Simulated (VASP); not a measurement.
Runs of VASP 6.6.1 on BN. The structure is that of space group P6_3/mmc (No. 194), or close to it. The cells are those of the table. 

```csv
task,cell,gap on the mesh (eV),pressure (GPa)
relaxation of cell and atoms,"relaxed from a = 2.507, b = 2.507, c = 6.671 Å, angles 90.0, 90.0, 120.0°, 4 atoms",4.24,0.0
relaxation of cell and atoms,"relaxed to 6 GPa from a = 2.498, b = 2.498, c = 6.077 Å, angles 90.0, 90.0, 120.0°, 4 atoms",4.10,6.0
single point,"a = 2.507, b = 2.507, c = 6.618 Å, angles 90.0, 90.0, 120.0°, 4 atoms",(b),-0.1
single point,"a = 2.504, b = 2.504, c = 6.428 Å, angles 90.0, 90.0, 120.0°, 4 atoms",(a),0.9
relaxation of cell and atoms,"relaxed to 2 GPa from a = 2.504, b = 2.504, c = 6.428 Å, angles 90.0, 90.0, 120.0°, 4 atoms",4.15,2.0
```

Alike in all rows: level PBE+D3(BJ); potentials or basis VASP PAW PBE potentials, release 64 (B, N); no spin polarisation; k mesh 12 × 12 × 4; cutoff (eV) 600; smearing gaussian 0.01 eV.

Q: Fill in the values left out.

A: (a) 4.20; (b) 4.27.

Caveats: the cell is relaxed towards a set pressure, so the run minimises the enthalpy, not the energy (at least some runs).

A k mesh can miss the band edges.

Wall-clock times with 4 atoms in the input: PBE+D3(BJ) single point (2 runs), 30 to 34 s each; PBE+D3(BJ) cell relaxation (3 runs), 66 s to 3.1 min each. They ran on one MPI rank of Intel Xeon 8481C. Launch command: `mpirun -np 1 vasp_std > vasp.out`. Each time covers all that its run computed. The hosts were shared with other jobs, which can slow a run.
